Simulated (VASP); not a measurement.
# CoSi2 (Fm-3m) in VASP: single point with PBE

Aim: the single point of CoSi2 with PBE.

All numbers are computed with VASP 6.6.1; they aren't measurements. Logs are shortened: lines on timing, memory, paths and dates and some standing lists are left out, and cuts for length are marked.

## (1) The cell of the first run

The structure is cubic, space group Fm-3m (No. 225). The conventional cell has a = 5.360 Å, b = 5.360 Å, c = 5.360 Å, α = 90.00°, β = 90.00°, γ = 90.00°. Co (site symmetry m-3m) has 8 Si at 2.32 Å within 3.1 Å. Within 3.1 Å of Si (site symmetry -43m) lie 4 Co at 2.32 Å and 6 Si at 2.68 Å.

## (2) Single point, PBE

The input, INCAR:

```
SYSTEM = CoSi2
PREC = Accurate ; ENCUT = 600
EDIFF = 1E-6 ; ISMEAR = 0
SIGMA = 0.1 ; LREAL = .False.
LASPH = .True. ; NELM = 120
ALGO = Normal ; ISIF = 2
LWAVE = .False. ; LCHARG = .False.
GGA = PE ; NBANDS = 16
GGA_COMPAT = .False.
```

The input, KPOINTS:

```
regular mesh
0
Gamma
  14 14 14
  0 0 0
```

The input, POSCAR:

```
CoSi2
1.0
    0.0000000000      2.6802275016      2.6802275016
    2.6802275016      0.0000000000      2.6802275016
    2.6802275016      2.6802275016      0.0000000000
Co Si
1 2
Direct
    0.0000000000      0.0000000000      0.0000000000
    0.2500000000      0.2500000000      0.2500000000
    0.7500000000      0.7500000000      0.7500000000
```

Potentials or basis: VASP PAW PBE potentials, release 64 (Co, Si).

Command:

```console
> cat potpaw_PBE.64/Co/POTCAR potpaw_PBE.64/Si/POTCAR > POTCAR
> mpirun -np 1 vasp_std > vasp.out
```

OUTCAR:

```text
SYSTEM = CoSi2
   PREC = Accurate
   ENCUT = 600
   EDIFF = 1E-6
   ISMEAR = 0
   LREAL = .False.
   LASPH = .True.
   NELM = 120
   ISIF = 2
   GGA = PE

 ion  position               nearest neighbor table
   1  0.000  0.000  0.000-   3 2.32   3 2.32   3 2.32   2 2.32   2 2.32   2 2.32   3 2.32   2 2.32

   2  0.250  0.250  0.250-   1 2.32   1 2.32   1 2.32   1 2.32   3 2.68   3 2.68   3 2.68   3 2.68
                             3 2.68   3 2.68
   3  0.750  0.750  0.750-   1 2.32   1 2.32   1 2.32   1 2.32   2 2.68   2 2.68   2 2.68   2 2.68
                             2 2.68   2 2.68

  LATTYP: Found a face centered cubic cell.
 ALAT       =     5.3604550032

  Lattice vectors:

 A1 = (   0.0000000000,   2.6802275016,   2.6802275016)
 A2 = (   2.6802275016,   0.0000000000,   2.6802275016)
 A3 = (   2.6802275016,   2.6802275016,   0.0000000000)

Analysis of symmetry for initial positions (statically):
=====================================================================
 Subroutine PRICEL returns:
 Original cell was already a primitive cell.

 Routine SETGRP: Setting up the symmetry group for a
 face centered cubic supercell.

 Subroutine GETGRP returns: Found 48 space group operations
 (whereof 48 operations were pure point group operations)
 out of a pool of 48 trial point group operations.

The static configuration has the point symmetry O_h .

Analysis of symmetry for dynamics (positions and initial velocities):
=====================================================================
 Subroutine PRICEL returns:
 Original cell was already a primitive cell.

 Routine SETGRP: Setting up the symmetry group for a
 face centered cubic supercell.

 Subroutine GETGRP returns: Found 48 space group operations
 (whereof 48 operations were pure point group operations)
 out of a pool of 48 trial point group operations.

The dynamic configuration has the point symmetry O_h .

 Subroutine INISYM returns: Found 48 space group operations
 (whereof 48 operations are pure point group operations),
 and found     1 'primitive' translations

----------------------------------------------------------------------------------------

                                     Primitive cell

  volume of cell :      38.5075

  direct lattice vectors                    reciprocal lattice vectors
     0.000000000  2.680227502  2.680227502    -0.186551328  0.186551328  0.186551328
     2.680227502  0.000000000  2.680227502     0.186551328 -0.186551328  0.186551328
     2.680227502  2.680227502  0.000000000     0.186551328  0.186551328 -0.186551328

  length of vectors
     3.790414083  3.790414083  3.790414083     0.323116378  0.323116378  0.323116378

  position of ions in fractional coordinates (direct lattice)
     0.000000000  0.000000000  0.000000000
     0.250000000  0.250000000  0.250000000
     0.750000000  0.750000000  0.750000000

  ion indices of the primitive-cell ions
   primitive index   ion index
                 1           1
                 2           2
                 3           3

----------------------------------------------------------------------------------------

 KPOINTS: regular mesh

Automatic generation of k-mesh.
 Grid dimensions read from file:
 generate k-points for:   14   14   14

 Generating k-lattice:

  Cartesian coordinates                     Fractional coordinates (reciprocal lattice)
    -0.013325095  0.013325095  0.013325095     0.071428571  0.000000000  0.000000000
     0.013325095 -0.013325095  0.013325095     0.000000000  0.071428571  0.000000000
     0.013325095  0.013325095 -0.013325095     0.000000000  0.000000000  0.071428571

  Length of vectors
     0.023079741  0.023079741  0.023079741

  Shift w.r.t. Gamma in fractional coordinates (k-lattice)
     0.000000000  0.000000000  0.000000000

 Subroutine IBZKPT returns following result:
 ===========================================

 Found    104 irreducible k-points:

 Following reciprocal coordinates:
            Coordinates               Weight
  0.000000  0.000000  0.000000      1.000000
  0.071429  0.000000  0.000000      8.000000
  0.142857  0.000000  0.000000      8.000000
  0.214286  0.000000  0.000000      8.000000
  0.285714  0.000000  0.000000      8.000000
  0.357143  0.000000  0.000000      8.000000
[... 16 lines left out ...]
  0.214286  0.142857  0.000000     24.000000
  0.285714  0.142857  0.000000     24.000000
 [... further k-points ...]
   k-points           NKPTS =    104   k-points in BZ     NKDIM =    104   number of bands    NBANDS=     16
   number of dos      NEDOS =    301   number of ions     NIONS =      3
   total plane-waves  NPLWV =  27000
   dimension x,y,z NGX =    30 NGY =   30 NGZ =   30
   dimension x,y,z NGXF=    60 NGYF=   60 NGZF=   60
   ions per type =               1   2
   NGX,Y,Z   is equivalent  to a cutoff of  13.16, 13.16, 13.16 a.u.
   NGXF,Y,Z  is equivalent  to a cutoff of  26.32, 26.32, 26.32 a.u.
 SYSTEM =  CoSi2
   PREC   = accura    normal or accurate (medium, high low for compatibility)
   ISTART =      0    job   : 0-new  1-cont  2-samecut
   ICHARG =      2    charge: 1-file 2-atom 10-const
   ISPIN  =      1    spin polarized calculation?
   LNONCOLLINEAR =      F non collinear calculations
   LSORBIT =      F    spin-orbit coupling
   LASPH  =      T    aspherical Exc in radial PAW
   ENCUT  =  600.0 eV  44.10 Ry    6.64 a.u.   7.57  7.57  7.57*2*pi/ulx,y,z
   NELM   =    120;   NELMIN=  2; NELMDL= -5     # of ELM steps
   EDIFF  = 0.1E-05   stopping-criterion for ELM
   LREAL  =      F    real-space projection
   EDIFFG = 0.1E-04   stopping-criterion for IOM
   NSW    =      0    number of steps for IOM
   IBRION =     -1    ionic relax: 0-MD 1-quasi-New 2-CG
   NFREE  =      0    steps in history (QN), initial steepest desc. (CG)
   ISIF   =      2    stress and relaxation
   ISYM   =      2    0-nonsym 1-usesym 2-fastsym
   POTIM  = 0.5000    time-step for ionic-motion
   TEBEG  =    0.0;   TEEND  =   0.0 temperature during run
   PSTRESS=    0.0 pullay stress
   NELECT =      17.0000    total number of electrons
   NUPDOWN=      -1.0000    fix difference up-down
   EMIN   =  10.00;   EMAX   =-10.00  energy-range for DOS
   EFERMI =   0.00;   METHOD = LEGACY
   ISMEAR =     0;   SIGMA  =   0.10  broadening in eV -4-tet -1-fermi 0-gaus
   EFERMI_NEDOS =   21; number of points for ismear=-14 and -15
   IALGO  =     38    algorithm
   IMIX   =      4    mixing-type and parameters
     AMIX     =   0.40;   BMIX     =  1.00
     AMIX_MAG =   1.60;   BMIX_MAG =  1.00
  volume/ion in A,a.u.               =      12.84        86.62
  Fermi-wavevector in a.u.,A,eV,Ry     =   1.246549  2.355637 21.141893  1.553885
  Thomas-Fermi vector in A             =   2.380722
   LORBIT       =      0    0 simple, 1 ext, 2 COOP (PROOUT), +10 PAW based schemes
   GGA     = PE    functional components
   LHFCALC =     F    Hartree Fock is set to
   AEXX    =    0.0000 exact exchange contribution
   IVDW    =     0    specifies the selected vdW correction
   LEPSILON=     F    determine dielectric tensor
   LRPA    =     F    only Hartree local field effects (RPA)
 non-spin polarized calculation
 Gauss-broadening in eV      SIGMA  =   0.10
  energy-cutoff  :      600.00
  volume of cell :       38.51
 maximum number of plane-waves:      1308
   NGX = 15   NGY = 15   NGZ = 15

 number of electron      17.0000005 magnetization

 Free energy of the ion-electron system (eV)
  ---------------------------------------------------
  ext. energy  EPLUGINS =         0.00000000
  ---------------------------------------------------
  free energy    TOTEN  =       -19.29731634 eV

  energy without entropy =      -19.29214981  energy(sigma->0) =      -19.29473308

 E-fermi :  10.0710     XC(G=0): -11.7347

 val. band max:       10.0681016165   @ k =   0.4286   0.2143   0.0714
 cond. band min:      10.0887657573   @ k =   0.3571   0.0714   0.0000
 fundamental gap:      0.0206641407
 Fermi energy:        10.0709745915

 k-point     1 :       0.0000    0.0000    0.0000
  band No.  band energies     occupation
      1      -3.0460      2.00000
      2       5.9932      2.00000
      3       5.9932      2.00000
      4       5.9932      2.00000
      5       8.1607      2.00000
      6       8.1607      2.00000
[... 8 lines left out ...]
     15      15.7161      0.00000
     16      15.7161      0.00000

 k-point     2 :       0.0714    0.0000    0.0000
  band No.  band energies     occupation
      1      -2.9687      2.00000
      2       5.7974      2.00000
      3       6.0209      2.00000
      4       6.0209      2.00000
      5       8.1370      2.00000
      6       8.1370      2.00000
[... 8 lines left out ...]
     15      15.4519      0.00000
     16      15.5716      0.00000

 k-point     3 :       0.1429    0.0000    0.0000
  band No.  band energies     occupation
      1      -2.7376      2.00000
      2       5.2647      2.00000
      3       6.0992      2.00000
      4       6.0992      2.00000
      5       8.0800      2.00000
      6       8.0800      2.00000
[... 8 lines left out ...]
     15      15.4055      0.00000
     16      15.9903      0.00000

 k-point     4 :       0.2143    0.0000    0.0000
  band No.  band energies     occupation
      1      -2.3561      2.00000
      2       4.4935      2.00000
      3       6.2121      2.00000
      4       6.2121      2.00000
      5       8.0275      2.00000
      6       8.0275      2.00000
[... 8 lines left out ...]
     15      16.2109      0.00000
     16      17.0454      0.00000
[... 324 lines left out ...]
 k-point    22 :       0.1429    0.1429    0.0000
  band No.  band energies     occupation
      1      -2.6349      2.00000
      2       5.3505      2.00000
      3       6.0138      2.00000
      4       6.0138      2.00000
      5       7.7604      2.00000
      6       8.2628      2.00000
[... 8 lines left out ...]
     15      16.5163      0.00000
     16      16.5163      0.00000

 k-point    23 :       0.2143    0.1429    0.0000
  band No.  band energies     occupation
      1      -2.3549      2.00000
      2       4.9131      2.00000
      3       6.0512      2.00000
      4       6.0913      2.00000
      5       7.5368      2.00000
      6       8.2997      2.00000
[... 8 lines left out ...]
     15      17.3795      0.00000
     16      17.4898      0.00000

 k-point    24 :       0.2857    0.1429    0.0000
  band No.  band energies     occupation
      1      -1.9275      2.00000
      2       4.2160      2.00000
      3       6.1289      2.00000
      4       6.2045      2.00000
      5       7.3368      2.00000
      6       8.3368      2.00000
[... 8 lines left out ...]
     15      18.3806      0.00000
     16      18.6305      0.00000

 [... further k-points ...]

------------------------ aborting loop because EDIFF is reached ----------------------------------------

  FORCE on cell =-STRESS in cart. coord.  units (eV):
  Direction    XX          YY          ZZ          XY          YZ          ZX
  --------------------------------------------------------------------------------------
  -------------------------------------------------------------------------------------
  Total       -0.0742953     -0.0742953     -0.0742953      0.0000000      0.0000000     -0.0000000
  in kB       -3.0911991     -3.0911991     -3.0911991      0.0000000      0.0000000     -0.0000000
  external PRESSURE =      -3.0911991 kB  Pullay stress =       0.0000000 kB

 VOLUME and BASIS-vectors are now :
 -----------------------------------------------------------------------------
  energy-cutoff  :      600.00
  volume of cell :       38.51
      direct lattice vectors                 reciprocal lattice vectors
     0.000000000  2.680227502  2.680227502    -0.186551328  0.186551328  0.186551328
     2.680227502  0.000000000  2.680227502     0.186551328 -0.186551328  0.186551328
     2.680227502  2.680227502  0.000000000     0.186551328  0.186551328 -0.186551328

 POSITION                                       TOTAL-FORCE (eV/Angst)
 -----------------------------------------------------------------------------------
      0.00000      0.00000      0.00000         0.000000      0.000000      0.000000
      1.34011      1.34011      1.34011        -0.000000     -0.000000     -0.000000
      4.02034      4.02034      4.02034        -0.000000     -0.000000     -0.000000
 -----------------------------------------------------------------------------------
    total drift:                                0.000000     -0.000000     -0.000000

  FREE ENERGIE OF THE ION-ELECTRON SYSTEM (eV)
  ---------------------------------------------------
  free  energy   TOTEN  =       -19.2973163425 eV

  energy  without entropy=      -19.2921498136  energy(sigma->0) =      -19.29473308
```

Run time: 52 s. Hardware: 1 thread of Intel Xeon 8481C, shared host; peak memory 0.22 GiB.

Results:

| Quantity | Value |
| --- | --- |
| Free energy | -19.2973 eV |
| Pressure | -0.3 GPa |
| Band gap on the k mesh | zero (an odd number of electrons rules out a gap without spin polarisation) |

Levels at points of the mesh, in eV from the Fermi level:
```csv
k point,band 5,band 6,band 7,band 8,band 9,band 10,band 11,band 12,band 13,band 14
"(0.00, 0.00, 0.00)",-1.91,-1.91,0.72,3.39,3.39,3.39,3.44,3.44,3.44,5.65
"(0.50, 0.00, 0.00)",-2.18,-1.63,-1.63,-0.48,-0.48,2.67,3.39,3.39,4.31,10.34
"(0.50, 0.50, 0.00)",-3.66,-1.96,-1.96,-1.91,-1.34,1.55,2.91,8.54,9.55,9.55
```

Caveat: an odd number of electrons without spin polarisation forces a metal; a magnetic or distorted state may lie lower. Spin polarisation is off, so any magnetic state and its effect on volume and gap are missing.

The gap in the log of VASP goes by the Fermi energy; the results here count the filled bands.